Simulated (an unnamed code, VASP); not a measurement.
# Two plane-wave programs on Ta2H3

INCAR

```
ALGO = Normal ; EDIFF = 1E-6
EDIFFG = -0.04 ; ENCUT = 600
GGA = PE ; IBRION = 2
ISIF = 3 ; ISMEAR = 0
LASPH = True ; LCHARG = False
LREAL = False ; LWAVE = False
NELM = 80 ; NSW = 90
PREC = Accurate ; SIGMA = 0.1
```

The input KPOINTS:

```
k-points
0
Gamma
  4 4 4
```

Contents of POSCAR:

```
Ta2H3
1.0
    3.9850015200      0.0000000000      0.0000000000
    0.0000000000      3.9850015200      0.0000000000
    0.0000000000      0.0000000000      3.9850015200
Ta H
2 3
Direct
    0.5000000000      0.5000000000      0.5000000000
    0.0000000000      0.0000000000      0.0000000000
    0.5000000000      0.0000000000      0.0000000000
    0.0000000000      0.5000000000      0.0000000000
    0.0000000000      0.0000000000      0.5000000000
```

Input for the unnamed code:

```yaml
crystal:
  lattice:
    - [3.98500152, 0.0, 0.0]
    - [0.0, 3.98500152, 0.0]
    - [0.0, 0.0, 3.98500152]
  atoms:
    - { symbol: Ta, position: [0.5, 0.5, 0.5] }
    - { symbol: Ta, position: [0.0, 0.0, 0.0] }
    - { symbol: H, position: [0.5, 0.0, 0.0] }
    - { symbol: H, position: [0.0, 0.5, 0.0] }
    - { symbol: H, position: [0.0, 0.0, 0.5] }
basis:
  ecutwfc: 420
kpoints:
  mp_grid: { grid: [4, 4, 4] }
hamiltonian:
  xc: pbe
scf:
  occupations: { method: gaussian, width: 0.1 }
  lower_state_search: "off"
output:
  forces: true
  stress: true
  eigenvalues: true
relax:
  adjacent_minimum: "off"
  f_tol: 0.04
  max_steps: 70
  cell: { stress_tol: 0.4 }
```

Alike in both runs: task relaxation of cell and atoms; functional PBE; k mesh 4 × 4 × 4; occupations gaussian, width 0.1 eV; no spin polarisation.

```csv
,VASP,unnamed code
version,VASP 6.6.1,unnamed code
potentials or method,"VASP PAW PBE potentials, release 64 (Ta_pv, H), cutoff 600 eV","scalar-relativistic, plane waves, PAW"
valence electrons in the cell,25,29
```

```tsv
	VASP	unnamed code	unnamed code less VASP
gap on the k mesh at the Fermi level, each at its own relaxed structure (eV)	none	none	-
relaxed volume (Å³/atom)	9.12	9.11	-0.004
relaxed cell length with the largest relative difference (Å)	3.572	3.572	-0.0005
```

A gap of «none» marks a metal or a gap that the smearing closes. VASP's potentials hold 25 valence electrons a cell and the unnamed code's 29, so a difference there can come from the potentials and not from the codes.

The k mesh is coarse, so the values compare programs but aren't converged. Neither program's run includes spin-orbit coupling. Noted on VASP's run: the volume moved by over 15 %.

Time and hardware:

|  | unnamed code | VASP |
| --- | --- | --- |
| wall time | 5.5 s | not given |
| run on | 1 thread | 1 core |
| processor | Arm Neoverse V1 | AMD EPYC 7571 |
| launch command | `dft run input.yaml --threads 1 --pin off --max-ram 2560MiB --backend cpu --events-out ev --progress --plain --runs-dir out` | `mpirun -np 1 vasp_std > vasp.out` |

Each time is that of a single run on a shared host, so it is rough. The unnamed code's time covers its whole relaxation, of 6 steps. The unnamed code was a development build. These times show the scale of the cost.
